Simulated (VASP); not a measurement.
# AcC (Cmmm) in VASP: single point with PBEsol

Aim: the single point of AcC with PBEsol.

Program: VASP 6.6.1. These are calculated values, not measurements. Logs are shortened: lines on timing, memory, paths and dates and some standing lists are left out, and cuts for length are marked.

## 1. The cell of the first run

Symmetry: Cmmm, No. 65, orthorhombic system. Conventional cell: a = 4.709 Å, b = 4.804 Å, c = 3.363 Å, α = 90.00°, β = 90.00°, γ = 90.00°. Ac (site symmetry mmm) has 8 C at 2.89 to 2.93 Å and 6 Ac at 3.36 Å within 3.8 Å. C (site symmetry mmm) has 8 Ac at 2.89 to 2.93 Å and 6 C at 3.36 Å within 3.8 Å.

## 2. Single point, PBEsol

File INCAR:

```
PREC = Accurate
ENCUT = 600
EDIFF = 1E-6
ISMEAR = 0
SIGMA = 0.05
LREAL = False
LASPH = True
NELM = 200
ALGO = Normal
ISIF = 2
LWAVE = False
LCHARG = False
GGA = PS
NBANDS = 14
GGA_COMPAT = False
LMAXMIX = 6
```

File KPOINTS:

```
regular mesh
0
Gamma
  10 10 10
```

File POSCAR:

```
AcC
1.0
    3.3633217039      0.0000000000      0.0000000000
    0.0000000000      3.3633217039      0.0336332170
    0.0000000000      0.0336332170      3.3633217039
Ac C
1 1
Direct
    0.0000000000      0.0000000000      0.0000000000
    0.5000000000      0.5000000000      0.5000000000
```

Potentials or basis: VASP PAW PBE potentials, release 64 (Ac, C).

Run with:

```bash
$ cat potpaw_PBE.64/Ac/POTCAR potpaw_PBE.64/C/POTCAR > POTCAR
$ mpirun -np 1 vasp_std > vasp.out
```

OUTCAR:

```text
PREC = Accurate
   ENCUT = 600
   EDIFF = 1E-6
   ISMEAR = 0
   LREAL = False
   LASPH = True
   NELM = 200
   ISIF = 2
   GGA = PS

 ion  position               nearest neighbor table
   1  0.000  0.000  0.000-
   2  0.500  0.500  0.500-

  LATTYP: Found a base centered orthorhombic cell.
 ALAT       =     4.7088906167
 B/A-ratio  =     1.0202020202
 C/A-ratio  =     0.7142492739

  Lattice vectors:

 A1 = (   0.0000000000,  -0.0336332170,  -3.3633217039)
 A2 = (   0.0000000000,   3.3633217039,   0.0336332170)
 A3 = (   3.3633217039,   0.0000000000,   0.0000000000)

Analysis of symmetry for initial positions (statically):
=====================================================================
 Subroutine PRICEL returns:
 Original cell was already a primitive cell.

 Routine SETGRP: Setting up the symmetry group for a
 base centered orthorhombic supercell.

 Subroutine GETGRP returns: Found  8 space group operations
 (whereof  8 operations were pure point group operations)
 out of a pool of  8 trial point group operations.

The static configuration has the point symmetry D_2h.

Analysis of symmetry for dynamics (positions and initial velocities):
=====================================================================
 Subroutine PRICEL returns:
 Original cell was already a primitive cell.

 Routine SETGRP: Setting up the symmetry group for a
 base centered orthorhombic supercell.

 Subroutine GETGRP returns: Found  8 space group operations
 (whereof  8 operations were pure point group operations)
 out of a pool of  8 trial point group operations.

The dynamic configuration has the point symmetry D_2h.

 Subroutine INISYM returns: Found  8 space group operations
 (whereof  8 operations are pure point group operations),
 and found     1 'primitive' translations

----------------------------------------------------------------------------------------

                                     Primitive cell

  volume of cell :      38.0419

  direct lattice vectors                    reciprocal lattice vectors
     3.363321704  0.000000000  0.000000000     0.297325111  0.000000000  0.000000000
     0.000000000  3.363321704  0.033633217     0.000000000  0.297354847 -0.002973548
     0.000000000  0.033633217  3.363321704     0.000000000 -0.002973548  0.297354847

  length of vectors
     3.363321704  3.363489866  3.363489866     0.297325111  0.297369714  0.297369714

  position of ions in fractional coordinates (direct lattice)
     0.000000000  0.000000000  0.000000000
     0.500000000  0.500000000  0.500000000

  ion indices of the primitive-cell ions
   primitive index   ion index
                 1           1
[... 82 lines left out ...]
   TEBEG  =    0.0;   TEEND  =   0.0 temperature during run
   PSTRESS=    0.0 pullay stress
   NELECT =      15.0000    total number of electrons
   NUPDOWN=      -1.0000    fix difference up-down
   EMIN   =  10.00;   EMAX   =-10.00  energy-range for DOS
[... 5 lines left out ...]
     AMIX     =   0.40;   BMIX     =  1.00
     AMIX_MAG =   1.60;   BMIX_MAG =  1.00
  volume/ion in A,a.u.               =      19.02       128.36
  Fermi-wavevector in a.u.,A,eV,Ry     =   1.200470  2.268559 19.607740  1.441128
  Thomas-Fermi vector in A             =   2.336305
   LORBIT       =      0    0 simple, 1 ext, 2 COOP (PROOUT), +10 PAW based schemes
   GGA     = PS    functional components
   LHFCALC =     F    Hartree Fock is set to
   AEXX    =    0.0000 exact exchange contribution
   IVDW    =     0    specifies the selected vdW correction
   LEPSILON=     F    determine dielectric tensor
   LRPA    =     F    only Hartree local field effects (RPA)
 non-spin polarized calculation
 Gauss-broadening in eV      SIGMA  =   0.05
  energy-cutoff  :      600.00
  volume of cell :       38.04
 maximum number of plane-waves:      1300
 NGX is ok and might be reduce to    28
   NGX = 13   NGY = 13   NGZ = 13

 number of electron      15.0000000 magnetization

 Free energy of the ion-electron system (eV)
  ---------------------------------------------------
  ext. energy  EPLUGINS =         0.00000000
  ---------------------------------------------------
  free energy    TOTEN  =       -12.40862102 eV

  energy without entropy =      -12.40511114  energy(sigma->0) =      -12.40686608

 E-fermi :   8.0290     XC(G=0): -11.4817

 val. band max:        8.0212858399   @ k =   0.1000   0.5000   0.1000
 cond. band min:       8.0404891153   @ k =   0.0000  -0.3000   0.2000
 fundamental gap:      0.0192032754
 Fermi energy:         8.0289954676

 k-point     1 :       0.0000    0.0000    0.0000
  band No.  band energies     occupation
      1     -26.5935      2.00000
      2      -5.3005      2.00000
      3      -5.2764      2.00000
      4      -5.2524      2.00000
      5      -1.7465      2.00000
      6       7.5016      2.00000
      7       7.5054      2.00000
      8       8.8747      0.00000
      9       8.9045      0.00000
     10       8.9306      0.00000
     11      13.2598      0.00000
     12      13.6484      0.00000
     13      13.6967      0.00000
     14      13.7520      0.00000
[... 377 lines left out ...]
      1     -26.2084      2.00000
      2      -7.8753      2.00000
      3      -6.8022      2.00000
      4      -4.6976      2.00000
      5      -0.3552      2.00000
      6       6.2888      2.00000
      7       7.2900      2.00000
      8       8.0687      0.26135
      9      10.1240      0.00000
     10      12.5469      0.00000
     11      12.7265      0.00000
     12      13.2466      0.00000
     13      13.4556      0.00000
     14      13.5091      0.00000

 [... further k-points ...]

------------------------ aborting loop because EDIFF is reached ----------------------------------------

  FORCE on cell =-STRESS in cart. coord.  units (eV):
  Direction    XX          YY          ZZ          XY          YZ          ZX
  --------------------------------------------------------------------------------------
  -------------------------------------------------------------------------------------
  Total        0.0417087      0.0384300      0.0384300      0.0000000      0.1335497      0.0000000
  in kB        1.7566092      1.6185224      1.6185224      0.0000000      5.6246024      0.0000000
  external PRESSURE =       1.6645514 kB  Pullay stress =       0.0000000 kB

 VOLUME and BASIS-vectors are now :
 -----------------------------------------------------------------------------
  energy-cutoff  :      600.00
  volume of cell :       38.04
      direct lattice vectors                 reciprocal lattice vectors
     3.363321704  0.000000000  0.000000000     0.297325111  0.000000000  0.000000000
     0.000000000  3.363321704  0.033633217     0.000000000  0.297354847 -0.002973548
     0.000000000  0.033633217  3.363321704     0.000000000 -0.002973548  0.297354847

 POSITION                                       TOTAL-FORCE (eV/Angst)
 -----------------------------------------------------------------------------------
      0.00000      0.00000      0.00000         0.000000     -0.000000      0.000000
      1.68166      1.69848      1.69848         0.000000      0.000000      0.000000
 -----------------------------------------------------------------------------------
    total drift:                                0.000000      0.000000      0.000000

  FREE ENERGIE OF THE ION-ELECTRON SYSTEM (eV)
  ---------------------------------------------------
  free  energy   TOTEN  =       -12.4086210231 eV

  energy  without entropy=      -12.4051111375  energy(sigma->0) =      -12.40686608
```

Run time: 3.4 min. Hardware: 1 thread of Intel Xeon 8259CL, shared host; peak memory 0.29 GiB.

Results:

- Free energy: -12.4086 eV
- Pressure: 0.2 GPa
- Band gap on the k mesh: zero (an odd number of electrons rules out a gap without spin polarisation)

Stress tensor (GPa, compression positive):
```
0.18 0.00 0.00
0.00 0.16 0.56
0.00 0.56 0.16
```

Caveat: the PAW data sets were made with another functional, which shifts forces and pressure a little; spin-orbit coupling is left out, which moves the levels of the heavy elements; an odd number of electrons without spin polarisation forces a metal; a magnetic or distorted state may lie lower.
